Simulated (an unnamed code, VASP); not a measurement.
## LiNbO3: VASP beside the unnamed code

File INCAR:

```
SYSTEM = LiNbO3
ALGO = Normal
EDIFF = 1E-6
ENCUT = 520
GGA = PE
ISIF = 2
ISMEAR = 0
LASPH = .True.
LCHARG = .False.
LREAL = .False.
LWAVE = .False.
NBANDS = 45
NELM = 60
PREC = Accurate
SIGMA = 0.05
```

The input KPOINTS:

```
k-points
0
Gamma
  6 6 6
  0 0 0
```

The input POSCAR:

```
LiNbO3
1.0
    2.6218570585      1.5137298785      4.7966000933
   -2.6218570585      1.5137298785      4.7966000933
    0.0000000000     -3.0274597570      4.7966000933
Li Nb O
2 2 6
Direct
    0.2815913687      0.2815913687      0.2815913687
    0.7815913687      0.7815913687      0.7815913687
    0.0004900497      0.0004900497      0.0004900497
    0.5004900497      0.5004900497      0.5004900497
    0.1104619503      0.3580262714      0.7211003599
    0.7211003599      0.1104619503      0.3580262714
    0.3580262714      0.7211003599      0.1104619503
    0.2211003599      0.8580262714      0.6104619503
    0.8580262714      0.6104619503      0.2211003599
    0.6104619503      0.2211003599      0.8580262714
```

Input for the unnamed code:

```yaml
crystal:
  lattice:
    - [2.6218570585, 1.5137298785, 4.7966000933]
    - [-2.6218570585, 1.5137298785, 4.7966000933]
    - [0.0, -3.027459757, 4.7966000933]
  atoms:
    - { symbol: Li, position: [0.2815913687, 0.2815913687, 0.2815913687] }
    - { symbol: Li, position: [0.7815913687, 0.7815913687, 0.7815913687] }
    - { symbol: Nb, position: [0.0004900497, 0.0004900497, 0.0004900497] }
    - { symbol: Nb, position: [0.5004900497, 0.5004900497, 0.5004900497] }
    - { symbol: O, position: [0.1104619503, 0.3580262714, 0.7211003599] }
    - { symbol: O, position: [0.7211003599, 0.1104619503, 0.3580262714] }
    - { symbol: O, position: [0.3580262714, 0.7211003599, 0.1104619503] }
    - { symbol: O, position: [0.2211003599, 0.8580262714, 0.6104619503] }
    - { symbol: O, position: [0.8580262714, 0.6104619503, 0.2211003599] }
    - { symbol: O, position: [0.6104619503, 0.2211003599, 0.8580262714] }
basis:
  ecutwfc: 520.0
kpoints:
  mp_grid: { grid: [6, 6, 6] }
hamiltonian:
  xc: pbe
  pseudopotentials: { kind: paw, paw: { folder: soft_1 } }
scf:
  occupations: { method: gaussian, width: 0.05 }
output:
  forces: true
  stress: true
  eigenvalues: true
```

Alike in both runs: task single point; functional PBE; k mesh 6 × 6 × 6; occupations gaussian, width 0.05 eV; no spin polarisation.

|  | VASP | unnamed code |
| --- | --- | --- |
| version | VASP 6.6.1 | unnamed code |
| potentials or method | VASP PAW PBE potentials, release 64 (Li_sv, Nb_sv, O) | scalar-relativistic, plane waves, PAW |
| plane-wave cutoff (eV) | 520 | 520 |
| valence electrons in the cell | 68 | 68 |

|  | VASP | unnamed code | unnamed code less VASP |
| --- | --- | --- | --- |
| gap on the k mesh at the Fermi level (eV) | 3.35 | 3.37 | +0.013 |
| least direct gap on the mesh (eV) | 3.36 | 3.38 | +0.012 |
| rms of the force components (eV/Å) | 0.270 | 0.274 | +0.0037 |

Atom by atom the forces differ by 0.009 eV/Å (rms over components).

Noted on VASP's run: the cutoff is under 1.25 times that of the potentials, so the pressure is a little rough.

Time and hardware:

|  | VASP | unnamed code |
| --- | --- | --- |
| wall time | not given | 5.6 s |
| run on | 1 core | 4 threads |
| processor | Intel Xeon 8259CL | Arm Neoverse V1 |
| launch command | `mpirun -np 1 vasp_std > vasp.out` | `dft run input.yaml --threads 4 --pin off --max-ram 8192MiB --backend cpu --events-out ev --progress --plain --runs-dir out` |

Each time is that of a single run on a shared host, so it is rough. A run may also have computed things that aren't shown. The unnamed code was a development build. These times show the scale of the cost.
